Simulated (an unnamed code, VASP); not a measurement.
## GaN: VASP beside the unnamed code

```xyz
72
Lattice="9.5670 0.0000 0.0000 0.0000 10.3700 0.0000 0.0000 0.0000 21.9441" Properties=species:S:1:pos:R:3 pbc="T T T"
Ga    1.5945    0.0000    2.5000
Ga    0.0000    2.5925    3.4206
Ga    0.0000    0.0644    5.3010
Ga    1.5945    2.6656    6.1724
Ga    1.5946    0.0435    8.1451
Ga    0.0001    2.8103    8.7187
Ga    1.5945    5.1850    2.5000
Ga    0.0000    7.7775    3.4206
Ga    0.0000    5.2494    5.3009
Ga    1.5945    7.8504    6.1725
Ga    1.5944    5.2285    8.1455
Ga   -0.0001    7.9962    8.7192
Ga    4.7835    0.0000    2.5000
Ga    3.1890    2.5925    3.4206
Ga    3.1890    0.0644    5.3010
Ga    4.7835    2.6654    6.1723
Ga    4.7836    0.0436    8.1455
Ga    3.1890    2.8107    8.7187
Ga    4.7835    5.1850    2.5000
Ga    3.1890    7.7775    3.4206
Ga    3.1890    5.2494    5.3009
Ga    4.7835    7.8506    6.1723
Ga    4.7835    5.2285    8.1451
Ga    3.1890    7.9958    8.7189
Ga    7.9725    0.0000    2.5000
Ga    6.3780    2.5925    3.4206
Ga    6.3781    0.0644    5.3010
Ga    7.9725    2.6655    6.1724
Ga    7.9724    0.0435    8.1453
Ga    6.3781    2.8111    8.7188
Ga    7.9725    5.1850    2.5000
Ga    6.3780    7.7775    3.4206
Ga    6.3781    5.2494    5.3008
Ga    7.9726    7.8504    6.1724
Ga    7.9727    5.2285    8.1453
Ga    6.3780    7.9954    8.7189
N     1.5945    1.9547    2.5000
N     0.0000    4.5472    3.4206
N     0.0000    2.0046    5.3255
N     1.5945    4.6105    6.1932
N     1.5946    1.9894    8.0897
N     0.0001    4.6167    8.9651
N     1.5945    7.1397    2.5000
N     0.0000    9.7322    3.4206
N     0.0000    7.1896    5.3255
N     1.5945    9.7952    6.1931
N     1.5943    7.1746    8.0902
N     0.0000    9.8027    8.9655
N     4.7835    1.9547    2.5000
N     3.1890    4.5472    3.4206
N     3.1890    2.0046    5.3255
N     4.7836    4.6103    6.1930
N     4.7837    1.9896    8.0899
N     3.1890    4.6171    8.9649
N     4.7835    7.1397    2.5000
N     3.1890    9.7322    3.4206
N     3.1890    7.1897    5.3255
N     4.7836    9.7954    6.1931
N     4.7834    7.1744    8.0898
N     3.1891    9.8023    8.9652
N     7.9725    1.9547    2.5000
N     6.3780    4.5472    3.4206
N     6.3780    2.0047    5.3254
N     7.9725    4.6104    6.1931
N     7.9724    1.9895    8.0898
N     6.3781    4.6175    8.9651
N     7.9725    7.1397    2.5000
N     6.3780    9.7322    3.4206
N     6.3780    7.1896    5.3255
N     7.9726    9.7953    6.1931
N     7.9727    7.1745    8.0900
N     6.3780    9.8019    8.9650
```

Alike in both runs: task single point; functional PBE; dispersion D3(BJ); k mesh 1 × 1 × 1; occupations gaussian, width 0.03 eV; no spin polarisation.

|  | VASP | unnamed code |
| --- | --- | --- |
| version | VASP 6.6.1 | unnamed code |
| potentials or method | VASP PAW PBE potentials, release 64 (Ga_d, N), cutoff 520 eV | scalar-relativistic, plane waves, PAW |
| valence electrons in the cell | 648 | 648 |

|  | VASP | unnamed code | unnamed code less VASP |
| --- | --- | --- | --- |
| rms of the force components (eV/Å) | 0.520 | 0.521 | +0.0011 |

The unnamed code's warnings: near symmetry operation missed by atoms.

Time and hardware:

|  | VASP | unnamed code |
| --- | --- | --- |
| wall time | not given | 4.8 s |
| run on | 1 core | 4 threads |
| processor | Intel Xeon 8259CL | AMD EPYC 7R13 (Zen 3) |
| GPUs | none | 1 NVIDIA H100 GPU |
| launch command | `mpirun -np 1 vasp_gam > vasp.out` | not recorded |

Each run was timed once on a host shared with other jobs, which can slow it. A time includes anything else that the run computed. The unnamed code was a development build.
